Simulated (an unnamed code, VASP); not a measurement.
# TiCrC4N4 in VASP and in the unnamed code

```
Ti Cr C N
1.0
     5.91712    0.00000    0.00000
     0.00000    5.91712    0.00000
     0.00000    0.00000    5.91712
Ti Cr C N
1 1 4 4
Direct
  0.50000 0.50000 0.50000
  0.00000 0.00000 0.00000
  0.19326 0.19326 0.19326
  0.19326 0.80674 0.80674
  0.80674 0.19326 0.80674
  0.80674 0.80674 0.19326
  0.30955 0.30955 0.30955
  0.30955 0.69045 0.69045
  0.69045 0.30955 0.69045
  0.69045 0.69045 0.30955
```

Alike in both runs: functional PBE; k mesh 4 × 4 × 4; occupations gaussian, width 0.1 eV; collinear spin.

The unnamed code relaxed the structure, and its values are those at the end. VASP's run is a single point on that final structure, the one shown.

```csv
,VASP,unnamed code
version,VASP 6.6.1,unnamed code
potentials or method,"VASP PAW PBE potentials, release 64 (Ti_sv, Cr_pv, C, N)","scalar-relativistic, plane waves, PAW"
plane-wave cutoff (eV),800,420
valence electrons in the cell,60,62
```

```tsv
	VASP	unnamed code	unnamed code less VASP
gap on the k mesh at the Fermi level (eV)	none	none	-
pressure (GPa)	0.4	0.0	-0.35
rms of the force components (eV/Å)	0.109	0.020	-0.0894
net moment per atom (μB)	0.40	0.40	0.000
size of the moment on the site where the two differ most (μB)	2.97	2.38	-0.590
```

Site moments also hang on the region over which each program counts them. A gap of «none» marks a metal or a gap that the smearing closes. VASP's potentials hold 60 valence electrons a cell and the unnamed code's 62, so a difference there can come from the potentials and not from the codes.

Noted on VASP's run: the standard files for N, O and F lose accuracy on very short bonds.

Run times:

|  | VASP | unnamed code |
| --- | --- | --- |
| wall time | not given | 35 s |
| run on | 4 cores (one MPI rank each) | 1 thread |
| processor | Intel Xeon 6975P-C (Granite Rapids) | AMD EPYC 9R45 (Zen 5) |
| launch command | `mpirun -np 4 vasp_std > vasp.out` | `dft run input.yaml --threads 1 --pin off --max-ram 2560MiB --backend cpu --events-out ev --progress --plain --runs-dir out` |

Each run was timed once on a shared host, so it is rough. The unnamed code's time covers its whole relaxation, of 5 steps. The unnamed code was a development build. These times show the scale of the cost.
